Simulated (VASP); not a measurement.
# InP in VASP: further runs, part 2 of 2

VASP 6.6.1.

### Step 3. Single point, LDA

This run uses another cell than the first one.

The input, INCAR:

```
SYSTEM = InP
PREC = Accurate ; ENCUT = 400
EDIFF = 1E-6 ; ISMEAR = 0
SIGMA = 0.02 ; LREAL = .False.
LASPH = .True. ; NELM = 120
ALGO = Normal ; ISIF = 2
LWAVE = .False. ; LCHARG = .False.
LDIPOL = .True. ; IDIPOL = 3
DIPOL = 0.5 0.5 0.500 ; GGA = CA
NBANDS = 16 ; GGA_COMPAT = .False.
NELMDL = -8
```

The input, KPOINTS:

```
Automatic mesh
0
Gamma
  9 9 1
  0 0 0
```

The input, POSCAR:

```
InP
1.0
    4.2120000000      0.0000000000      0.0000000000
   -2.1060000000      3.6476990007      0.0000000000
    0.0000000000      0.0000000000     28.0000000000
In P
1 1
Direct
    0.3333333333      0.6666666667      0.5025535714
    0.6666666667      0.3333333333      0.4974464286
```

Potentials or basis: VASP PAW LDA potentials, release 64 (In_d, P).

Command:

```sh
$ cat potpaw_LDA.64/In_d/POTCAR potpaw_LDA.64/P/POTCAR > POTCAR
$ mpirun -np 1 vasp_std > vasp.out
```

OUTCAR:

```text
SYSTEM = InP
   PREC = Accurate
   ENCUT = 400
   EDIFF = 1E-6
   ISMEAR = 0
   LREAL = .False.
   LASPH = .True.
   NELM = 120
   ISIF = 2
   GGA = CA
   NELMDL = -8

 ion  position               nearest neighbor table
   1  0.333  0.667  0.503-   2 2.44   2 2.44   2 2.44
   2  0.667  0.333  0.497-   1 2.44   1 2.44   1 2.44

  LATTYP: Found a hexagonal cell.
 ALAT       =     4.2120000000
 C/A-ratio  =     6.6476733143

  Lattice vectors:

 A1 = (   4.2120000000,   0.0000000000,   0.0000000000)
 A2 = (  -2.1060000000,   3.6476990007,   0.0000000000)
 A3 = (   0.0000000000,   0.0000000000,  28.0000000000)

Analysis of symmetry for initial positions (statically):
=====================================================================
 Subroutine PRICEL returns:
 Original cell was already a primitive cell.

 Routine SETGRP: Setting up the symmetry group for a
 hexagonal supercell.

 Subroutine GETGRP returns: Found  6 space group operations
 (whereof  6 operations were pure point group operations)
 out of a pool of 24 trial point group operations.

[... 157 lines left out ...]
 cond. band min:      -3.7127579665   @ k =   0.0000   0.0000   0.0000
 fundamental gap:      0.4452253788
 Fermi energy:        -4.0583139541

 k-point     1 :       0.0000    0.0000    0.0000
  band No.  band energies     occupation
      1     -18.5958      2.00000
      2     -18.4623      2.00000
      3     -18.4623      2.00000
      4     -18.3101      2.00000
      5     -18.3101      2.00000
      6     -14.5344      2.00000
[... 205 lines left out ...]
      3     -18.3841      2.00000
      4     -18.3343      2.00000
      5     -18.3243      2.00000
      6     -12.9767      2.00000
[... 8 lines left out ...]
     15       3.3153      0.00000
     16       3.9385      0.00000

------------------------ aborting loop because EDIFF is reached ----------------------------------------

 vacuum level on the upper side and lower side of the slab       (xc-potential included)        -0.141         0.127

  FORCE on cell =-STRESS in cart. coord.  units (eV):
  Direction    XX          YY          ZZ          XY          YZ          ZX
  --------------------------------------------------------------------------------------
  -------------------------------------------------------------------------------------
  Total       -0.8916014     -0.8916014     -0.0068922     -0.0000000      0.0000000      0.0000000
  in kB       -3.3205951     -3.3205951     -0.0256686     -0.0000000      0.0000000      0.0000000
  external PRESSURE =      -2.2222863 kB  Pullay stress =       0.0000000 kB

 VOLUME and BASIS-vectors are now :
 -----------------------------------------------------------------------------
  energy-cutoff  :      400.00
  volume of cell :      430.20
      direct lattice vectors                 reciprocal lattice vectors
     4.212000000  0.000000000  0.000000000     0.237416904  0.137072713  0.000000000
    -2.106000000  3.647699001  0.000000000     0.000000000  0.274145427  0.000000000
     0.000000000  0.000000000 28.000000000     0.000000000  0.000000000  0.035714286

 POSITION                                       TOTAL-FORCE (eV/Angst)
 -----------------------------------------------------------------------------------
     -0.00000      2.43180     14.07150         0.000000     -0.000000      0.072190
      2.10600      1.21590     13.92850        -0.000000      0.000000     -0.072190
 -----------------------------------------------------------------------------------
    total drift:                               -0.000000      0.000001     -0.000210

  FREE ENERGIE OF THE ION-ELECTRON SYSTEM (eV)
  ---------------------------------------------------
  free  energy   TOTEN  =        -8.5060553694 eV

  energy  without entropy=       -8.5060553694  energy(sigma->0) =       -8.50605537

 vacuum level on the upper side and lower side of the slab         1.049         1.323
```

OSZICAR:

```text
N       E                     dE             d eps       ncg     rms          rms(c)
DAV:   1     0.941659049656E+02    0.94166E+02   -0.58983E+03   464   0.624E+02
DAV:   2     0.198456540787E+00   -0.93967E+02   -0.90362E+02   456   0.192E+02
DAV:   3    -0.893897627990E+01   -0.91374E+01   -0.90644E+01   512   0.653E+01
[... 19 lines left out ...]
DAV:  23    -0.850604651526E+01   -0.10396E-04   -0.37403E-07   352   0.193E-03    0.602E-04
DAV:  24    -0.850605021000E+01   -0.36947E-05   -0.71308E-08   408   0.822E-04    0.574E-04
DAV:  25    -0.850605380061E+01   -0.35906E-05   -0.83848E-08   392   0.854E-04    0.243E-04
DAV:  26    -0.850605500095E+01   -0.12003E-05   -0.21298E-08   392   0.565E-04    0.180E-04
DAV:  27    -0.850605536938E+01   -0.36843E-06   -0.34517E-09   416   0.250E-04
   1 F= -.85060554E+01 E0= -.85060554E+01  d E =-.456363E-14
```

stdout:

```text
POSCAR found type information on POSCAR InP
 POSCAR found :  2 types and       2 ions
 scaLAPACK will be used
 LDA part: xc-table for (Slater(with rela. corr.)+CA(PZ))
 , standard interpolation
 POSCAR, INCAR and KPOINTS ok, starting setup
 FFT: planning ... GRIDC
 FFT: planning ... GRID_SOFT
 FFT: planning ... GRID
 WAVECAR not read
 entering main loop
```

Wall time 72 s (1 thread of Intel Xeon 8481C, shared host); peak memory 0.32 GiB.

What came out:

```yaml
Free_energy: -8.5061 eV
Largest_force: 0.072 eV/Å
Band_gap_on_the_k_mesh: 0.45 eV (least direct gap 1.02 eV)
```

Forces on the atoms (eV/Å):
```
In   0.000  0.000  0.072
P    0.000  0.000 -0.072
```

Caveat: semilocal functionals underestimate gaps, and a narrow one can read as zero; spin-orbit coupling is left out, which moves the levels of the heavy elements.

### Step 4. Single point, LDA

The input, INCAR:

```
SYSTEM = InP
PREC = Accurate
ENCUT = 400
EDIFF = 1E-6
ISMEAR = 0
SIGMA = 0.02
LREAL = .FALSE.
LASPH = .TRUE.
NELM = 120
ALGO = Normal
ISIF = 2
LWAVE = .FALSE.
LCHARG = .FALSE.
LDIPOL = .TRUE.
IDIPOL = 3
DIPOL = 0.5 0.5 0.500
NBANDS = 16
GGA_COMPAT = .FALSE.
NELMDL = -8
```

The input, KPOINTS:

```
regular mesh
0
G
  9 9 1
  0 0 0
```

The input, POSCAR:

```
InP
1.0
    4.0120000000      0.0000000000      0.0000000000
   -2.0060000000      3.4744939200      0.0000000000
    0.0000000000      0.0000000000     28.0000000000
In P
1 1
Direct
    0.3333333333      0.6666666667      0.5153035714
    0.6666666667      0.3333333333      0.4846964286
```

Command:

```sh
$ cat potpaw_LDA.64/In_d/POTCAR potpaw_LDA.64/P/POTCAR > POTCAR
$ mpirun -np 1 vasp_std > vasp.out
```

It took 2 min on 1 thread of Intel Xeon (Emerald Rapids), shared host; peak memory 0.31 GiB.

The run converged. Its results:

* Free energy: -8.3737 eV
* Largest force: 0.862 eV/Å
* Band gap on the k mesh: 1.07 eV (least direct gap 1.32 eV)

Forces in eV/Å, atoms in the order of the input:
```
In   0.000  0.000 -0.862
P    0.000  0.000  0.862
```

Levels at points of the mesh, in eV from the valence-band top:
| k point | band 6 | band 7 | band 8 | band 9 | band 10 | band 11 | band 12 | band 13 |
| --- | --- | --- | --- | --- | --- | --- | --- | --- |
| (0.00, 0.00, 0.00) | -10.67 | -3.19 | 0.00 | 0.00 | 1.32 | 2.68 | 4.04 | 4.51 |

Caveat: spin-orbit coupling is left out, which moves the levels of the heavy elements.

### Step 5. Summary

```tsv
cell	gap on the mesh (eV)	largest force (eV/Å)
a = 4.012, b = 4.012, c = 28.000 Å, angles 90.0, 90.0, 120.0°, 2 atoms, atomic positions A	1.50	0.33
a = 4.212, b = 4.212, c = 28.000 Å, angles 90.0, 90.0, 120.0°, 2 atoms, atomic positions B	0.45	0.07
a = 4.012, b = 4.012, c = 28.000 Å, angles 90.0, 90.0, 120.0°, 2 atoms, atomic positions C	1.07	0.86
```

Alike in all rows: task single point; level LDA; potentials or basis VASP PAW LDA potentials, release 64 (In_d, P); no spin polarisation; k mesh 9 × 9 × 1; cutoff (eV) 400; smearing gaussian 0.02 eV.

Caveats: spin-orbit coupling is left out, which moves the levels of the heavy elements; semilocal functionals underestimate gaps, and a narrow one can read as zero (at least some runs).

Total energies depend on the potentials used, so only differences within one code and one set of settings carry meaning.
